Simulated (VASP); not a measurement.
Wanted: the native input for a VASP 6.6.1 run.

```yaml
Task: single point
Functional: PBEsol
Potentials_or_basis: VASP PAW PBE potentials, release 64 (Be, S, Se)
Cutoff: 520 eV
k_mesh: 6 × 6 × 1
Occupations: fermi-dirac, width 0.05 eV
Spin: no spin polarisation
Dipole_correction: no
Further_INCAR_settings: ALGO = Normal; EDIFF = 1e-06; NBANDS = 46
```

The structure of Be4SeS3 (an interface model) lies in POSCAR:

```
Be4SeS3
1.0
    2.4189980000      2.4189980000      0.0000000000
   -2.4189980000      2.4189980000      0.0000000000
    0.0000000000      0.0000000000     19.8640058315
Be S Se
8 6 2
Direct
    0.0000000000      0.0000000000      0.0004270000
    0.0000000000      0.0000000000      0.2436330000
    0.0000000000      0.0000000000      0.4871490000
    0.0000000000      0.0000000000      0.7303540000
    0.5000000000      0.5000000000      0.1218940000
    0.5000000000      0.5000000000      0.3653910000
    0.5000000000      0.5000000000      0.6088870000
    0.5000000000      0.5000000000      0.8653910000
    0.5000000000      0.0000000000      0.0609260000
    0.5000000000      0.0000000000      0.3045120000
    0.5000000000      0.0000000000      0.5480260000
    0.0000000000      0.5000000000      0.1827550000
    0.0000000000      0.5000000000      0.4262690000
    0.0000000000      0.5000000000      0.6698550000
    0.5000000000      0.0000000000      0.7981050000
    0.0000000000      0.5000000000      0.9326760000
```

The input as run:

INCAR

```
SYSTEM = Be4SeS3
PREC = Accurate
ENCUT = 520
EDIFF = 1E-6
ISMEAR = -1
SIGMA = 0.05
LREAL = .False.
LASPH = .True.
NELM = 120
ALGO = Normal
ISIF = 2
LWAVE = .False.
LCHARG = .False.
GGA = PS
NBANDS = 46
GGA_COMPAT = .False.
```

KPOINTS

```
Automatic mesh
0
Gamma
  6 6 1
  0 0 0
```

Potentials or basis: VASP PAW PBE potentials, release 64 (Be, S, Se).

The run is started by

```bash
$ cat potpaw_PBE.64/Be/POTCAR potpaw_PBE.64/S/POTCAR potpaw_PBE.64/Se/POTCAR > POTCAR
$ mpirun -np 1 vasp_std > vasp.out
```

It gave:

- Pressure: 2.0 GPa
- Largest force: 0.012 eV/Å
- Band gap on the k mesh: 2.33 eV (least direct gap 2.46 eV)

Caveat: the PAW data sets were made with another functional, which shifts forces and pressure a little.

Run time: 2.8 min on 1 thread of Intel Xeon 8481C, on a shared host, peak memory 0.39 GiB.
